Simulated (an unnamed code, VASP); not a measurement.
## Si16O in VASP and in the unnamed code

```
CELL_PARAMETERS angstrom
0.00000 5.43000 5.43000
5.43000 0.00000 5.43000
5.43000 5.43000 0.00000
ATOMIC_POSITIONS crystal
Si 0.00506 0.99090 0.00319
Si 0.18388 0.10425 0.08579
Si 0.05081 0.97907 0.45676
Si 0.08051 0.13122 0.63183
Si 0.01870 0.47732 0.00092
Si 0.12909 0.61610 0.12585
Si 0.98747 0.50498 0.50016
Si 0.12653 0.61447 0.62760
Si 0.55589 0.97010 0.97573
Si 0.62921 0.11038 0.13341
Si 0.45167 0.99805 0.50874
Si 0.58140 0.12827 0.61985
Si 0.50340 0.48521 0.00529
Si 0.64304 0.59676 0.12829
Si 0.49584 0.49424 0.50433
Si 0.61194 0.62496 0.63124
O 0.81538 0.06275 0.43345
```

Alike in both runs: functional PBE; k mesh 2 × 2 × 2; occupations fermi-dirac, width 0.05 eV; collinear spin.

The unnamed code relaxed the structure, and its values are those at the end. VASP's run is a single point on that final structure, the one shown.

|  | VASP | unnamed code |
| --- | --- | --- |
| version | VASP 6.6.1 | unnamed code |
| potentials or method | VASP PAW PBE potentials, release 64 (Si, O) | scalar-relativistic, plane waves, PAW |
| plane-wave cutoff (eV) | 520 | 420 |
| valence electrons in the cell | 70 | 70 |

```tsv
	VASP	unnamed code	unnamed code less VASP
rms of the force components (eV/Å)	0.019	0.013	-0.0060
net moment per atom (μB)	0.00	0.00	0.000
```

The functional is the same, so the differences come from potentials, cutoffs and numerics. The unnamed code's warnings: seeded moment not kept.

The k mesh is coarse, so the values compare programs but aren't converged.

Time and hardware:

|  | VASP | unnamed code |
| --- | --- | --- |
| wall time | not given | 226 s |
| run on | 1 core | 1 thread |
| processor | AMD EPYC 7R43 (Zen 3) | Arm Neoverse V2 |
| launch command | `mpirun -np 1 vasp_std > vasp.out` | `dft run input.yaml --threads 1 --pin off --max-ram 3072MiB --backend cpu --events-out ev --progress --plain --runs-dir out` |

Each run was timed once on a shared host, so it is rough. The unnamed code's time covers its whole relaxation, of 17 steps. The unnamed code was a development build. These times show the scale of the cost.
